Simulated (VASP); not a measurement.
Here is a VASP 6.6.1 calculation.

File INCAR:

```
PREC = Accurate ; ENCUT = 500
EDIFF = 1E-6 ; ISMEAR = 0
SIGMA = 0.1 ; LREAL = F
LASPH = T ; NELM = 120
ALGO = Normal ; ISIF = 2
LWAVE = F ; LCHARG = T
GGA = PE ; LELF = T
LVHAR = T ; NBANDS = 11
GGA_COMPAT = F
```

Contents of KPOINTS:

```
Automatic mesh
0
Gamma
  18 18 18
```

Contents of POSCAR:

```
Pt
1.0
    0.0000000000      1.9849661992      1.9849661992
    1.9849661992      0.0000000000      1.9849661992
    1.9849661992      1.9849661992      0.0000000000
Pt
1
Direct
    0.0000000000      0.0000000000      0.0000000000
```

Potentials or basis: VASP PAW PBE potentials, release 64 (Pt).

Launch:

```sh
$ cat potpaw_PBE.64/Pt/POTCAR > POTCAR
$ mpirun -np 1 vasp_std > vasp.out
```

Task: Predict the band gap on the k mesh.

Result: Zero (bands 5 and 6 overlap by 2.09 eV).

Task: Estimate the pressure.

Result: -0.4 GPa.

Caveat: spin-orbit coupling is left out, which moves the levels of the heavy elements.

Cost: the PBE single point behind this took 25 s of wall time on one MPI rank of Intel Xeon 8481C. The host was shared, so the time is rough.
